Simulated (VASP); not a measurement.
Runs of VASP 6.6.1 on Rb. The structure is that of space group P6_3/mmc (No. 194), or close to it. The cells are those of the table. This isn't the form of Rb at room conditions, which is bcc.

| cell | gap on the mesh (eV) | pressure (GPa) |
| --- | --- | --- |
| a = 5.136, b = 5.136, c = 16.950 Å, angles 90.0, 90.0, 120.0°, 4 atoms | none | (b) |
| a = 4.989, b = 4.989, c = 16.466 Å, angles 90.0, 90.0, 120.0°, 4 atoms | none | (a) |
| a = 5.206, b = 5.206, c = 17.183 Å, angles 90.0, 90.0, 120.0°, 4 atoms | none | 0.0 |
| a = 5.275, b = 5.275, c = 17.409 Å, angles 90.0, 90.0, 120.0°, 4 atoms | none | -0.1 |
| a = 5.064, b = 5.064, c = 16.712 Å, angles 90.0, 90.0, 120.0°, 4 atoms | none | 0.2 |

Alike in all rows: task single point; level RPBE; potentials or basis VASP PAW PBE potentials, release 64 (Rb_sv); no spin polarisation; k mesh 8 × 8 × 2; cutoff (eV) 520; smearing fermi-dirac 0.1 eV.

Task: Fill in the values left out.

Result: (a) 0.4; (b) 0.1.

Caveats: the PAW data sets were made with another functional, which shifts forces and pressure a little.

A k mesh can miss the band edges, and the runs leave out spin-orbit coupling on Rb.

A gap of «none» marks levels without a gap at the run's occupations.

Run times: 5 timed runs behind this (RPBE single point; inputs of 4 atoms) needed 89 s to 1.9 min of wall time each (median 92 s), on one MPI rank of Intel Xeon 6975P-C (Granite Rapids). Launch command: `mpirun -np 1 vasp_std > vasp.out`. The hosts were shared with other jobs, which can slow a run.
